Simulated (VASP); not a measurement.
# SrZn2Sb2 in VASP: a series of runs

SrZn2Sb2 is run at these levels: PBEsol; tasks: single point.

All numbers are computed with VASP 6.6.1; they aren't measurements. Logs are shortened: lines on timing, memory, paths and dates and some standing lists are left out, and cuts for length are marked.

**1. The cell of the first run**

The cell holds a slab with vacuum, 5 atoms: a = 4.468 Å, b = 7.771 Å, c = 13.736 Å, α = 90.00°, β = 90.00°, γ = 91.29°.

**2. Single point, PBEsol**

INCAR

```
SYSTEM = SrZn2Sb2
ALGO     = Normal         ! electronic algorithm
EDIFF    = 1E-6           ! SCF threshold, eV
ENCUT    = 400            ! plane-wave cutoff, eV
GGA      = PS             ! functional
GGA_COMPAT= .False.      
ISIF     = 2              ! what is computed and relaxed
ISMEAR   = -1             ! smearing method
LASPH    = .True.         ! aspherical terms in the spheres
LCHARG   = .False.        ! write CHGCAR
LREAL    = .False.        ! projectors in reciprocal space
LWAVE    = .False.        ! write WAVECAR
NBANDS   = 30             ! bands
NELM     = 120            ! most SCF steps
NELMDL   = -8           
PREC     = Accurate       ! precision mode
SIGMA    = 0.05           ! smearing width, eV
```

KPOINTS

```
k-points
0
Gamma
  3 2 1
  0 0 0
```

POSCAR

```
SrZn2Sb2
1.0
   -4.4684750000      0.0000000000      0.0000000000
    0.1744270000      7.7686750000      0.0000000000
    0.0000000000      0.0000000000    -13.7357050000
Zn Sr Sb
2 1 2
Direct
    0.5973774640      0.3460373873      0.9593394005
    0.0760396455      0.6281037629      0.8463378472
    0.5923290648      0.0080183558      0.7770888353
    0.6308296151      0.7162329483      0.9279790881
    0.0772686091      0.2837740026      0.8531985799
```

Potentials or basis: VASP PAW PBE potentials, release 64 (Zn, Sr_sv, Sb).

Launch:

```sh
$ cat potpaw_PBE.64/Zn/POTCAR potpaw_PBE.64/Sr_sv/POTCAR potpaw_PBE.64/Sb/POTCAR > POTCAR
$ mpirun -np 1 vasp_std > vasp.out
```

OUTCAR:

```text
SYSTEM = SrZn2Sb2
   EDIFF = 1E-6
   ENCUT = 400
   GGA = PS
   ISIF = 2
   ISMEAR = -1
   LASPH = .True.
   LREAL = .False.
   NELM = 120
   NELMDL = -8
   PREC = Accurate

 ion  position               nearest neighbor table
   1  0.597  0.346  0.959-   5 2.65   5 2.78   4 2.91   3 3.63
   2  0.076  0.628  0.846-   4 2.40   5 2.68   4 2.79   3 3.82   3 3.83
   3  0.592  0.008  0.777-   4 3.08   5 3.19   5 3.35   1 3.63   2 3.82   2 3.83
   4  0.631  0.716  0.928-   2 2.40   2 2.79   1 2.91   3 3.08
   5  0.077  0.284  0.853-   1 2.65   2 2.68   1 2.78   3 3.19   3 3.35

  LATTYP: Found a simple monoclinic cell.
 ALAT       =     4.4684750000
 B/A-ratio  =     3.0739133597
 C/A-ratio  =     1.7389899068
 COS(beta)  =    -0.0224469489

  Lattice vectors:

 A1 = (  -4.4684750000,   0.0000000000,   0.0000000000)
 A2 = (   0.0000000000,   0.0000000000,  13.7357050000)
 A3 = (   0.1744270000,   7.7686750000,   0.0000000000)

Analysis of symmetry for initial positions (statically):
=====================================================================
 Subroutine PRICEL returns:
 Original cell was already a primitive cell.

 Routine SETGRP: Setting up the symmetry group for a
 simple monoclinic supercell.

 Subroutine GETGRP returns: Found  1 space group operations
 (whereof  1 operations were pure point group operations)
 out of a pool of  4 trial point group operations.

The static configuration has the point symmetry C_1 .

Analysis of symmetry for dynamics (positions and initial velocities):
=====================================================================
 Subroutine PRICEL returns:
 Original cell was already a primitive cell.

 Routine SETGRP: Setting up the symmetry group for a
 simple monoclinic supercell.

 Subroutine GETGRP returns: Found  1 space group operations
 (whereof  1 operations were pure point group operations)
 out of a pool of  4 trial point group operations.

The dynamic configuration has the point symmetry C_1 .

 Subroutine INISYM returns: Found  1 space group operations
 (whereof  1 operations are pure point group operations),
 and found     1 'primitive' translations

----------------------------------------------------------------------------------------

                                     Primitive cell

  volume of cell :     476.8230

[... 72 lines left out ...]
   NELM   =    120;   NELMIN=  2; NELMDL= -8     # of ELM steps
   EDIFF  = 0.1E-05   stopping-criterion for ELM
   LREAL  =      F    real-space projection
   EDIFFG = 0.1E-04   stopping-criterion for IOM
   NSW    =      0    number of steps for IOM
   IBRION =     -1    ionic relax: 0-MD 1-quasi-New 2-CG
   NFREE  =      0    steps in history (QN), initial steepest desc. (CG)
   ISIF   =      2    stress and relaxation
   ISYM   =      2    0-nonsym 1-usesym 2-fastsym
   POTIM  = 0.5000    time-step for ionic-motion
   TEBEG  =    0.0;   TEEND  =   0.0 temperature during run
   PSTRESS=    0.0 pullay stress
   NELECT =      44.0000    total number of electrons
   NUPDOWN=      -1.0000    fix difference up-down
   EMIN   =  10.00;   EMAX   =-10.00  energy-range for DOS
   EFERMI =   0.00;   METHOD = LEGACY
   ISMEAR =    -1;   SIGMA  =   0.05  broadening in eV -4-tet -1-fermi 0-gaus
   EFERMI_NEDOS =   21; number of points for ismear=-14 and -15
   IALGO  =     38    algorithm
   IMIX   =      4    mixing-type and parameters
     AMIX     =   0.40;   BMIX     =  1.00
     AMIX_MAG =   1.60;   BMIX_MAG =  1.00
  volume/ion in A,a.u.               =      95.36       643.55
  Fermi-wavevector in a.u.,A,eV,Ry     =   0.739787  1.397995  7.446260  0.547285
  Thomas-Fermi vector in A             =   1.834033
   LORBIT       =      0    0 simple, 1 ext, 2 COOP (PROOUT), +10 PAW based schemes
   GGA     = PS    functional components
   LHFCALC =     F    Hartree Fock is set to
   AEXX    =    0.0000 exact exchange contribution
   IVDW    =     0    specifies the selected vdW correction
   LEPSILON=     F    determine dielectric tensor
   LRPA    =     F    only Hartree local field effects (RPA)
 non-spin polarized calculation
  energy-cutoff  :      400.00
  volume of cell :      476.82
 maximum number of plane-waves:      8693
 NGX is ok and might be reduce to    30
   NGX = 15   NGY = 25   NGZ = 45

 number of electron      44.0000001 magnetization

 Free energy of the ion-electron system (eV)
  ---------------------------------------------------
  ext. energy  EPLUGINS =         0.00000000
  ---------------------------------------------------
  free energy    TOTEN  =       -12.66888892 eV

  energy without entropy =      -12.66667676  energy(sigma->0) =      -12.66778284

 E-fermi :  -0.9989     XC(G=0):  -3.7803

 val. band max:       -1.2285938300   @ k =   0.0000   0.5000   0.0000
 cond. band min:      -0.7341771379   @ k =   0.3333   0.5000   0.0000
 fundamental gap:      0.4944166921
 Fermi energy:        -0.9989095843

 k-point     1 :       0.0000    0.0000    0.0000
  band No.  band energies     occupation
      1     -37.4469      2.00000
      2     -19.5729      2.00000
      3     -19.4703      2.00000
      4     -19.4055      2.00000
      5     -10.8966      2.00000
      6     -10.0570      2.00000
[... 121 lines left out ...]
     29       2.0274      0.00000
     30       2.4997      0.00000

------------------------ aborting loop because EDIFF is reached ----------------------------------------

  FORCE on cell =-STRESS in cart. coord.  units (eV):
  Direction    XX          YY          ZZ          XY          YZ          ZX
  --------------------------------------------------------------------------------------
  -------------------------------------------------------------------------------------
  Total        1.6359106     -1.2564663     -1.5618472      1.0698439     -0.6395701     -1.9283021
  in kB        5.4968375     -4.2218636     -5.2479765      3.5947918     -2.1490252     -6.4793048
  external PRESSURE =      -1.3243342 kB  Pullay stress =       0.0000000 kB

 VOLUME and BASIS-vectors are now :
 -----------------------------------------------------------------------------
  energy-cutoff  :      400.00
  volume of cell :      476.82
      direct lattice vectors                 reciprocal lattice vectors
    -4.468475000  0.000000000  0.000000000    -0.223789995  0.005024669  0.000000000
     0.174427000  7.768675000  0.000000000     0.000000000  0.128722079  0.000000000
     0.000000000  0.000000000-13.735705000     0.000000000  0.000000000 -0.072802961

 POSITION                                       TOTAL-FORCE (eV/Angst)
 -----------------------------------------------------------------------------------
     -2.60901      2.68825    -13.17720         0.310530      0.576286      1.137746
     -0.23022      4.87953    -11.62505        -1.617640     -0.378118      0.201800
     -2.64541      0.06229    -10.67386         0.277860      0.256490     -0.368099
     -2.69392      5.56418    -12.74645         1.572112      0.031263     -0.661088
     -0.29578      2.20455    -11.71928        -0.542862     -0.485921     -0.310359
 -----------------------------------------------------------------------------------
    total drift:                                0.001544      0.000563      0.002500

  FREE ENERGIE OF THE ION-ELECTRON SYSTEM (eV)
  ---------------------------------------------------
  free  energy   TOTEN  =       -12.6688889150 eV

  energy  without entropy=      -12.6666767562  energy(sigma->0) =      -12.66778284
```

OSZICAR:

```text
N       E                     dE             d eps       ncg     rms          rms(c)
DAV:   1     0.238128968233E+03    0.23813E+03   -0.14773E+04   240   0.931E+02
DAV:   2     0.723914190000E+01   -0.23089E+03   -0.22540E+03   272   0.247E+02
DAV:   3    -0.136234961660E+02   -0.20863E+02   -0.20733E+02   352   0.761E+01
[... 18 lines left out ...]
DAV:  22    -0.126688525807E+02   -0.37071E-04   -0.37377E-06   240   0.912E-03    0.305E-03
DAV:  23    -0.126688807761E+02   -0.28195E-04   -0.61189E-06   224   0.885E-03    0.143E-03
DAV:  24    -0.126688833559E+02   -0.25798E-05   -0.63875E-07   240   0.927E-03    0.114E-03
DAV:  25    -0.126688880464E+02   -0.46905E-05   -0.95756E-07   232   0.262E-03    0.628E-04
DAV:  26    -0.126688889150E+02   -0.86861E-06   -0.18015E-07   248   0.577E-03
   1 F= -.12668889E+02 E0= -.12667783E+02  d E =-.221216E-02
```

It used 90 s of CPU time on 1 thread of Intel(R) Xeon(R) Processor (Emerald Rapids), with other jobs on the host.

What came out:

```yaml
Free_energy: -12.6689 eV
Largest_force: 1.706 eV/Å
Band_gap_on_the_k_mesh: 0.49 eV (least direct gap 0.73 eV)
```

Forces on the atoms (eV/Å):
```
Zn   0.311  0.576  1.138
Zn  -1.618 -0.378  0.202
Sr   0.278  0.256 -0.368
Sb   1.572  0.031 -0.661
Sb  -0.543 -0.486 -0.310
```

Caveat: the k points lie up to 0.47 Å⁻¹ apart; there is no dipole correction, which matters where the two faces differ; semilocal functionals underestimate gaps, and a narrow one can read as zero; the PAW data sets were made with another functional, which shifts forces and pressure a little; spin-orbit coupling is left out, which moves the levels of the heavy elements.

**3. Single point, PBEsol**

INCAR

```
  PREC = Accurate
  ENCUT = 400
  EDIFF = 1E-6
  ISMEAR = -1
  SIGMA = 0.05
  LREAL = False
  LASPH = True
  NELM = 120
  ALGO = Normal
  ISIF = 2
  LWAVE = False
  LCHARG = True
  GGA = PS
  LELF = True
  LVHAR = True
  NBANDS = 30
  GGA_COMPAT = False
  NELMDL = -8
```

KPOINTS

```
regular mesh
0
Gamma
  3 2 1
```

POSCAR

```
SrZn2Sb2
1.0
   -4.4684750000      0.0000000000      0.0000000000
    0.1744270000      7.7686750000      0.0000000000
    0.0000000000      0.0000000000    -13.7357050000
Zn Sr Sb
2 1 2
Direct
    0.6020682886      0.3440814553      0.9608567598
    0.0626045677      0.6299423003      0.8477749777
    0.5921510427      0.0053496896      0.7763147214
    0.6405241685      0.7147817356      0.9266328885
    0.0723976140      0.2872085652      0.8535154184
```

Potentials or basis: VASP PAW PBE potentials, release 64 (Zn, Sr_sv, Sb).

Launch:

```sh
$ cat potpaw_PBE.64/Zn/POTCAR potpaw_PBE.64/Sr_sv/POTCAR potpaw_PBE.64/Sb/POTCAR > POTCAR
$ mpirun -np 1 vasp_std > vasp.out
```

Wall time 93 s (1 thread of Intel Xeon 8481C, shared host); peak memory 0.38 GiB.

The run converged. Its results:

* Free energy: -12.3230 eV
* Largest force: 3.186 eV/Å
* Band gap on the k mesh: 0.46 eV (least direct gap 0.80 eV)

Forces in eV/Å, atoms in the order of the input:
```
Zn   0.470  0.549  1.126
Zn  -2.863 -0.789  0.886
Sr   0.305  0.370 -0.378
Sb   2.831  0.516 -1.368
Sb  -0.744 -0.645 -0.267
```

Levels at points of the mesh, in eV from the valence-band top:
```tsv
k point	band 18	band 19	band 20	band 21	band 22	band 23	band 24	band 25	band 26	band 27
(0.00, 0.00, 0.00)	-3.13	-1.53	-1.06	-0.40	-0.15	0.65	0.85	1.65	1.81	2.78
(0.00, 0.50, 0.00)	-3.04	-1.65	-1.16	-0.63	0.00	0.80	1.06	1.53	1.74	2.49
```

Caveat: the k points lie up to 0.47 Å⁻¹ apart; there is no dipole correction, which matters where the two faces differ; semilocal functionals underestimate gaps, and a narrow one can read as zero; the PAW data sets were made with another functional, which shifts forces and pressure a little; spin-orbit coupling is left out, which moves the levels of the heavy elements.
